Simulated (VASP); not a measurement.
# C (I4_1/amd) in VASP: notebook

C is run at these levels: PBEsol; tasks: relaxation of the atoms.

All numbers are computed with VASP 6.6.1; they aren't measurements. Logs are shortened: lines on timing, memory, paths and dates and some standing lists are left out, and cuts for length are marked.

## 1. The cell of the first run

The structure is tetragonal, space group I4_1/amd (No. 141). Conventional cell: a = 2.488 Å, b = 2.488 Å, c = 3.487 Å, α = 90.00°, β = 90.00°, γ = 90.00°. Within 2.0 Å of C (site symmetry -4m2) lie 4 C at 1.52 Å.

## 2. Relaxation of the atoms, PBEsol (strained cell)

INCAR

```
SYSTEM = C
ALGO = Normal
EDIFF = 1E-7
EDIFFG = -0.002
ENCUT = 520
GGA = PS
GGA_COMPAT = .False.
IBRION = 2
ISIF = 2
ISMEAR = 0
LASPH = .True.
LCHARG = .False.
LREAL = .False.
LWAVE = .False.
NELM = 120
NELMIN = 4
NSW = 60
PREC = Accurate
SIGMA = 0.02
```

KPOINTS

```
k-points
0
Gamma
  10 10 10
  0 0 0
```

POSCAR

```
C
1.0
    0.0000000000      1.7590642429      1.7435156259
    1.7590642429      0.0000000000      1.7435156259
    1.7590642429      1.7590642429      0.0000000000
C
2
Direct
    0.0000000000      0.0000000000      0.0000000000
    0.2500000000      0.2500000000      0.2500000000
```

Potentials or basis: VASP PAW PBE potentials, release 64 (C).

Run with:

```console
$ cat potpaw_PBE.64/C/POTCAR > POTCAR
$ mpirun -np 1 vasp_std > vasp.out
```

OUTCAR:

```text
SYSTEM = C
   EDIFF = 1E-7
   EDIFFG = -0.002
   ENCUT = 520
   GGA = PS
   IBRION = 2
   ISIF = 2
   ISMEAR = 0
   LASPH = .True.
   LREAL = .False.
   NELM = 120
   NELMIN = 4
   NSW = 60
   PREC = Accurate

 ion  position               nearest neighbor table
   1  0.000  0.000  0.000-   2 1.52   2 1.52   2 1.52   2 1.52
   2  0.250  0.250  0.250-   1 1.52   1 1.52   1 1.52   1 1.52

  LATTYP: Found a body centered tetragonal cell.
 ALAT       =     2.4876925094
 C/A-ratio  =     1.4017131292

  Lattice vectors:

 A1 = (   0.0000000000,  -1.7590642429,  -1.7435156259)
 A2 = (   0.0000000000,   1.7590642429,  -1.7435156259)
 A3 = (   1.7590642429,   0.0000000000,   1.7435156259)

Analysis of symmetry for initial positions (statically):
=====================================================================
 Subroutine PRICEL returns:
 Original cell was already a primitive cell.

 Routine SETGRP: Setting up the symmetry group for a
 body centered tetragonal supercell.

 Subroutine GETGRP returns: Found 16 space group operations
 (whereof  8 operations were pure point group operations)
 out of a pool of 16 trial point group operations.

The static configuration has the point symmetry D_2d.
 The point group associated with its full space group is D_4h.

Analysis of symmetry for dynamics (positions and initial velocities):
=====================================================================
 Subroutine PRICEL returns:
 Original cell was already a primitive cell.

 Routine SETGRP: Setting up the symmetry group for a
 body centered tetragonal supercell.

 Subroutine GETGRP returns: Found 16 space group operations
 (whereof  8 operations were pure point group operations)
 out of a pool of 16 trial point group operations.

The dynamic configuration has the point symmetry D_2d.
 The point group associated with its full space group is D_4h.

 Subroutine INISYM returns: Found 16 space group operations
 (whereof  8 operations are pure point group operations),
 and found     1 'primitive' translations

----------------------------------------------------------------------------------------

                                     Primitive cell

  volume of cell :      10.7899

  direct lattice vectors                    reciprocal lattice vectors
     0.000000000  1.759064243  1.743515626    -0.284242035  0.284242035  0.286776896
     1.759064243  0.000000000  1.743515626     0.284242035 -0.284242035  0.286776896
     1.759064243  1.759064243  0.000000000     0.284242035  0.284242035 -0.286776896

  length of vectors
     2.476722380  2.476722380  2.487692509     0.493789487  0.493789487  0.493789487

  position of ions in fractional coordinates (direct lattice)
     0.000000000  0.000000000  0.000000000
     0.250000000  0.250000000  0.250000000

  ion indices of the primitive-cell ions
   primitive index   ion index
                 1           1
                 2           2

----------------------------------------------------------------------------------------

 KPOINTS: k-points

Automatic generation of k-mesh.
 Grid dimensions read from file:
 generate k-points for:   10   10   10

 Generating k-lattice:

  Cartesian coordinates                     Fractional coordinates (reciprocal lattice)
    -0.028424203  0.028424203  0.028677690     0.100000000  0.000000000  0.000000000
     0.028424203 -0.028424203  0.028677690     0.000000000  0.100000000  0.000000000
     0.028424203  0.028424203 -0.028677690     0.000000000  0.000000000  0.100000000

  Length of vectors
     0.049378949  0.049378949  0.049378949

  Shift w.r.t. Gamma in fractional coordinates (k-lattice)
     0.000000000  0.000000000  0.000000000

 Subroutine IBZKPT returns following result:
 ===========================================

 Found    102 irreducible k-points:

 Following reciprocal coordinates:
            Coordinates               Weight
  0.000000  0.000000  0.000000      1.000000
  0.100000  0.000000  0.000000      8.000000
  0.200000  0.000000  0.000000      8.000000
  0.300000  0.000000  0.000000      8.000000
  0.400000  0.000000  0.000000      8.000000
  0.500000  0.000000  0.000000      4.000000
[... 16 lines left out ...]
  0.300000  0.300000  0.000000      2.000000
  0.400000  0.300000  0.000000      8.000000
 [... further k-points ...]
   k-points           NKPTS =    102   k-points in BZ     NKDIM =    102   number of bands    NBANDS=      8
   number of dos      NEDOS =    301   number of ions     NIONS =      2
   total plane-waves  NPLWV =   6480
   dimension x,y,z NGX =    18 NGY =   18 NGZ =   20
   dimension x,y,z NGXF=    36 NGYF=   36 NGZF=   40
   ions per type =               2
   NGX,Y,Z   is equivalent  to a cutoff of  12.08, 12.08, 13.37 a.u.
   NGXF,Y,Z  is equivalent  to a cutoff of  24.16, 24.16, 26.73 a.u.
 SYSTEM =  C
   PREC   = accura    normal or accurate (medium, high low for compatibility)
   ISTART =      0    job   : 0-new  1-cont  2-samecut
   ICHARG =      2    charge: 1-file 2-atom 10-const
   ISPIN  =      1    spin polarized calculation?
   LNONCOLLINEAR =      F non collinear calculations
   LSORBIT =      F    spin-orbit coupling
   LASPH  =      T    aspherical Exc in radial PAW
   ENCUT  =  520.0 eV  38.22 Ry    6.18 a.u.   4.61  4.61  4.63*2*pi/ulx,y,z
   NELM   =    120;   NELMIN=  4; NELMDL= -5     # of ELM steps
   EDIFF  = 0.1E-06   stopping-criterion for ELM
   LREAL  =      F    real-space projection
   EDIFFG = -.2E-02   stopping-criterion for IOM
   NSW    =     60    number of steps for IOM
   IBRION =      2    ionic relax: 0-MD 1-quasi-New 2-CG
   NFREE  =      1    steps in history (QN), initial steepest desc. (CG)
   ISIF   =      2    stress and relaxation
   ISYM   =      2    0-nonsym 1-usesym 2-fastsym
   POTIM  = 0.5000    time-step for ionic-motion
   TEBEG  =    0.0;   TEEND  =   0.0 temperature during run
   PSTRESS=    0.0 pullay stress
   NELECT =       8.0000    total number of electrons
   NUPDOWN=      -1.0000    fix difference up-down
   EMIN   =  10.00;   EMAX   =-10.00  energy-range for DOS
   EFERMI =   0.00;   METHOD = LEGACY
   ISMEAR =     0;   SIGMA  =   0.02  broadening in eV -4-tet -1-fermi 0-gaus
   EFERMI_NEDOS =   21; number of points for ismear=-14 and -15
   IALGO  =     38    algorithm
   IMIX   =      4    mixing-type and parameters
     AMIX     =   0.40;   BMIX     =  1.00
     AMIX_MAG =   1.60;   BMIX_MAG =  1.00
  volume/ion in A,a.u.               =       5.39        36.41
  Fermi-wavevector in a.u.,A,eV,Ry     =   1.481716  2.800038 29.871365  2.195483
  Thomas-Fermi vector in A             =   2.595592
   LORBIT       =      0    0 simple, 1 ext, 2 COOP (PROOUT), +10 PAW based schemes
   GGA     = PS    functional components
   LHFCALC =     F    Hartree Fock is set to
   AEXX    =    0.0000 exact exchange contribution
   IVDW    =     0    specifies the selected vdW correction
   LEPSILON=     F    determine dielectric tensor
   LRPA    =     F    only Hartree local field effects (RPA)
 conjugate gradient relaxation of ions
 non-spin polarized calculation
 Gauss-broadening in eV      SIGMA  =   0.02
  energy-cutoff  :      520.00
  volume of cell :       10.79
 maximum number of plane-waves:       303
   NGX =  9   NGY =  9   NGZ =  9

 number of electron       8.0000001 magnetization

 Free energy of the ion-electron system (eV)
  ---------------------------------------------------
  ext. energy  EPLUGINS =         0.00000000
  ---------------------------------------------------
  free energy    TOTEN  =       -19.21939884 eV

  energy without entropy =      -19.21939884  energy(sigma->0) =      -19.21939884

 E-fermi :  10.6217     XC(G=0): -13.6814

 val. band max:       10.5384495624   @ k =   0.0000   0.0000   0.0000
 cond. band min:      14.4444083733   @ k =   0.4000   0.4000   0.0000
 fundamental gap:      3.9059588110
 Fermi energy:        10.6216842624

 k-point     1 :       0.0000    0.0000    0.0000
  band No.  band energies     occupation
      1     -11.7594      2.00000
      2      10.4011      2.00000
      3      10.4011      2.00000
      4      10.5384      2.00000
      5      16.0513      0.00000
      6      16.1623      0.00000
      7      16.1623      0.00000
      8      24.9731      0.00000

 k-point     2 :       0.1000    0.0000    0.0000
  band No.  band energies     occupation
      1     -11.4725      2.00000
      2       8.6897      2.00000
      3       9.9218      2.00000
      4      10.0223      2.00000
      5      16.7042      0.00000
      6      16.7813      0.00000
      7      17.1691      0.00000
      8      25.1365      0.00000

 k-point     3 :       0.2000    0.0000    0.0000
  band No.  band energies     occupation
      1     -10.6156      2.00000
      2       5.3577      2.00000
      3       8.9876      2.00000
      4       9.1062      2.00000
      5      17.8969      0.00000
      6      17.9492      0.00000
      7      18.5510      0.00000
      8      25.5720      0.00000

 k-point     4 :       0.3000    0.0000    0.0000
  band No.  band energies     occupation
      1      -9.2066      2.00000
      2       1.8268      2.00000
      3       8.1483      2.00000
      4       8.2901      2.00000
      5      18.7408      0.00000
      6      18.7480      0.00000
      7      19.4273      0.00000
      8      26.0635      0.00000

 k-point     5 :       0.4000    0.0000    0.0000
  band No.  band energies     occupation
      1      -7.3051      2.00000
      2      -1.4441      2.00000
      3       7.6061      2.00000
      4       7.7657      2.00000
      5      18.9830      0.00000
      6      19.0208      0.00000
      7      19.8722      0.00000
      8      26.3308      0.00000
[... 177 lines left out ...]
 k-point    22 :      -0.2000    0.2000    0.0000
  band No.  band energies     occupation
      1      -8.7592      2.00000
      2       3.2843      2.00000
      3       4.1832      2.00000
      4       8.2727      2.00000
      5      19.1456      0.00000
      6      19.1897      0.00000
      7      21.4391      0.00000
      8      24.7806      0.00000

 k-point    23 :       0.3000    0.3000    0.0000
  band No.  band energies     occupation
      1      -8.3218      2.00000
      2       4.3960      2.00000
      3       5.2032      2.00000
      4       5.2032      2.00000
      5      14.5582      0.00000
      6      19.0954      0.00000
      7      24.0699      0.00000
      8      24.0699      0.00000

 k-point    24 :       0.4000    0.3000    0.0000
  band No.  band energies     occupation
      1      -6.9363      2.00000
      2       2.2664      2.00000
      3       4.1251      2.00000
      4       4.7039      2.00000
      5      15.1137      0.00000
      6      18.3763      0.00000
      7      25.0933      0.00000
      8      25.2186      0.00000

 [... further k-points ...]
[... 5 lines left out ...]
  --------------------------------------------------------------------------------------
  -------------------------------------------------------------------------------------
  Total        1.1710138      1.1710138      1.7445891      0.0000000      0.0000000      0.0000000
  in kB      173.8814866    173.8814866    259.0505390      0.0000000      0.0000000      0.0000000
  external PRESSURE =     202.2711707 kB  Pullay stress =       0.0000000 kB

 VOLUME and BASIS-vectors are now :
 -----------------------------------------------------------------------------
  energy-cutoff  :      520.00
  volume of cell :       10.79
      direct lattice vectors                 reciprocal lattice vectors
     0.000000000  1.759064243  1.743515626    -0.284242035  0.284242035  0.286776896
     1.759064243  0.000000000  1.743515626     0.284242035 -0.284242035  0.286776896
     1.759064243  1.759064243  0.000000000     0.284242035  0.284242035 -0.286776896

 POSITION                                       TOTAL-FORCE (eV/Angst)
 -----------------------------------------------------------------------------------
      0.00000      0.00000      0.00000        -0.000000     -0.000000      0.000000
      0.87953      0.87953      0.87176         0.000000      0.000000     -0.000000
 -----------------------------------------------------------------------------------
    total drift:                               -0.000000     -0.000000     -0.000000

  FREE ENERGIE OF THE ION-ELECTRON SYSTEM (eV)
  ---------------------------------------------------
  free  energy   TOTEN  =       -19.2193988357 eV

  energy  without entropy=      -19.2193988357  energy(sigma->0) =      -19.21939884

 reached required accuracy - stopping structural energy minimisation
```

Wall time 15 s (1 thread of Intel Xeon 8259CL, shared host); peak memory 0.12 GiB.

What came out:

| Quantity | Value |
| --- | --- |
| Free energy | -19.2194 eV |
| Pressure after relaxing | 20.2 GPa |
| Band gap on the k mesh | 3.91 eV (least direct gap 5.51 eV) |

Stress tensor (GPa, compression positive):
```
17.39  0.00  0.00
 0.00 17.39  0.00
 0.00  0.00 25.91
```

Final structure:
```
C
1.0
     0.00000    1.75906    1.74352
     1.75906    0.00000    1.74352
     1.75906    1.75906    0.00000
C
2
Direct
  0.00000 0.00000 0.00000
  0.25000 0.25000 0.25000
```

Caveat: the cell differs from its parent crystal (strained cell); the PAW data sets were made with another functional, which shifts forces and pressure a little. A k mesh can miss the band edges.

## 3. Relaxation of the atoms, PBEsol (strained cell)

INCAR

```
SYSTEM = C
ALGO = Normal ; EDIFF = 1E-7
EDIFFG = -0.002 ; ENCUT = 520
GGA = PS ; GGA_COMPAT = .FALSE.
IBRION = 2 ; ISIF = 2
ISMEAR = 0 ; LASPH = .TRUE.
LCHARG = .FALSE. ; LREAL = .FALSE.
LWAVE = .FALSE. ; NELM = 120
NELMIN = 4 ; NSW = 60
PREC = Accurate ; SIGMA = 0.02
```

KPOINTS

```
k-points
0
G
  10 10 10
  0 0 0
```

POSCAR

```
C
1.0
    0.0000000000      1.7590642429      1.7817224315
    1.7590642429      0.0000000000      1.7817224315
    1.7590642429      1.7590642429      0.0000000000
C
2
Direct
    0.0000000000      0.0000000000      0.0000000000
    0.2500000000      0.2500000000      0.2500000000
```

Potentials or basis: VASP PAW PBE potentials, release 64 (C).

Run with:

```console
$ cat potpaw_PBE.64/C/POTCAR > POTCAR
$ mpirun -np 1 vasp_std > vasp.out
```

It took 16 s on 1 thread of Intel Xeon 8259CL, shared host; peak memory 0.12 GiB.

It converged, with:

- Free energy: -19.2395 eV
- Pressure after relaxing: 9.3 GPa
- Band gap on the k mesh: 3.93 eV (least direct gap 5.50 eV)

Stress tensor (GPa, compression positive):
```
13.41  0.00  0.00
 0.00 13.41  0.00
 0.00  0.00  1.12
```

Final structure:
```xyz
2
Lattice="0.0000 1.7591 1.7817 1.7591 0.0000 1.7817 1.7591 1.7591 0.0000" Properties=species:S:1:pos:R:3 pbc="T T T"
C     0.0000    0.0000    0.0000
C     0.8795    0.8795    0.8909
```

Levels at points of the mesh, in eV from the valence-band top:
```
           k point  band 1  band 2  band 3  band 4  band 5  band 6  band 7  band 8
(0.00, 0.00, 0.00)  -21.97   -0.20    0.00    0.00    5.50    5.50    5.66   13.95
(0.50, 0.00, 0.00)  -15.98  -13.85   -3.07   -2.83    8.31    8.49    9.23   15.68
(0.50, 0.50, 0.00)  -13.18  -13.18   -6.45   -6.45    4.80    4.80   17.11   17.11
(0.50, 0.00, 0.50)  -12.98  -12.98   -6.64   -6.64    4.49    4.49   17.17   17.17
```

Caveat: the cell differs from its parent crystal (strained cell); the PAW data sets were made with another functional, which shifts forces and pressure a little.

## 4. Relaxation of the atoms, PBEsol (strained cell)

INCAR

```
  PREC = Accurate
  ENCUT = 520
  EDIFF = 1E-7
  ISMEAR = 0
  SIGMA = 0.02
  LREAL = False
  LASPH = True
  NELM = 120
  ALGO = Normal
  ISIF = 2
  LWAVE = False
  LCHARG = False
  GGA = PS
  IBRION = 2
  NSW = 60
  EDIFFG = -0.002
  GGA_COMPAT = False
  NELMIN = 4
```

KPOINTS

```
regular mesh
0
Gamma
  10 10 10
```

POSCAR

```
C
1.0
    0.0000000000      1.7590642429      1.7815634267
    1.7590642429      0.0000000000      1.7815634267
    1.7590642429      1.7590642429      0.0000000000
C
2
Direct
    0.0000000000      0.0000000000      0.0000000000
    0.2500000000      0.2500000000      0.2500000000
```

Run with:

```console
$ cat potpaw_PBE.64/C/POTCAR > POTCAR
$ mpirun -np 1 vasp_std > vasp.out
```

It took 16 s on 1 thread of Intel Xeon 8259CL, shared host; peak memory 0.12 GiB.

The run converged. Its results:

```yaml
Free_energy: -19.2395 eV
Pressure_after_relaxing: 9.4 GPa
Band_gap_on_the_k_mesh: 3.93 eV (least direct gap 5.50 eV)
```

Stress tensor (GPa, compression positive):
```
13.42  0.00  0.00
 0.00 13.42  0.00
 0.00  0.00  1.22
```

Final structure:
```yaml
crystal:
  lattice:
    - [0.00000, 1.75906, 1.78156]
    - [1.75906, 0.00000, 1.78156]
    - [1.75906, 1.75906, 0.00000]
  atoms:
    - { symbol: C, position: [0.00000, 0.00000, 0.00000] }
    - { symbol: C, position: [0.25000, 0.25000, 0.25000] }
```

Levels at points of the mesh, in eV from the valence-band top:
| k point | band 1 | band 2 | band 3 | band 4 | band 5 | band 6 | band 7 | band 8 |
| --- | --- | --- | --- | --- | --- | --- | --- | --- |
| (0.00, 0.00, 0.00) | -21.97 | -0.20 | 0.00 | 0.00 | 5.50 | 5.50 | 5.66 | 13.95 |
| (0.50, 0.00, 0.00) | -15.98 | -13.85 | -3.07 | -2.83 | 8.31 | 8.50 | 9.23 | 15.68 |
| (0.50, 0.50, 0.00) | -13.18 | -13.18 | -6.45 | -6.45 | 4.80 | 4.80 | 17.11 | 17.11 |
| (0.50, 0.00, 0.50) | -12.98 | -12.98 | -6.64 | -6.64 | 4.49 | 4.49 | 17.17 | 17.17 |

Caveat: the cell differs from its parent crystal (strained cell); the PAW data sets were made with another functional, which shifts forces and pressure a little. A k mesh can miss the band edges.
